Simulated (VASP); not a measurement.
A run of VASP 6.6.1 is set up as follows.

Contents of INCAR:

```
SYSTEM = ZnCdSe4S2
  ALGO = Normal
  EDIFF = 1E-6
  ENCUT = 500
  GGA = PE
  GGA_COMPAT = .FALSE.
  ISIF = 2
  ISMEAR = 0
  LASPH = .TRUE.
  LCHARG = .FALSE.
  LREAL = .FALSE.
  LWAVE = .FALSE.
  NBANDS = 40
  NELM = 120
  PREC = Accurate
  SIGMA = 0.2
```

File KPOINTS:

```
k-points
0
G
  5 5 2
  0 0 0
```

Contents of POSCAR:

```
ZnCdSe4S2
1.0
    4.1819594223      0.0000000000      0.0000000000
   -2.0909797112      3.6216830973      0.0000000000
    0.0000000000      0.0000000000     12.5153524228
Zn Cd Se S
1 1 4 2
Direct
    0.3333333333      0.6666666667      0.2581013912
    0.0000000000      0.0000000000      0.0024342615
    0.6666666667      0.3333333333      0.9114848836
    0.0000000000      0.0000000000      0.6492066829
    0.3333333333      0.6666666667      0.7453096839
    0.6666666667      0.3333333333      0.5162841566
    0.3333333333      0.6666666667      0.4486808658
    0.0000000000      0.0000000000      0.2084980744
```

Potentials or basis: VASP PAW PBE potentials, release 64 (Zn, Cd, Se, S).

Command:

```sh
$ cat potpaw_PBE.64/Zn/POTCAR potpaw_PBE.64/Cd/POTCAR potpaw_PBE.64/Se/POTCAR potpaw_PBE.64/S/POTCAR > POTCAR
$ mpirun -np 1 vasp_std > vasp.out
```

(1) Estimate the largest force.

(2) Predict the band gap on the k mesh.

Results:

(1) 0.067 eV/Å.

(2) zero (bands 30 and 31 overlap by 0.95 eV).

Run time: the PBE single point behind this (8 atoms in its input) took 94 s on one MPI rank of Intel Xeon 8481C. The host was shared with other jobs.
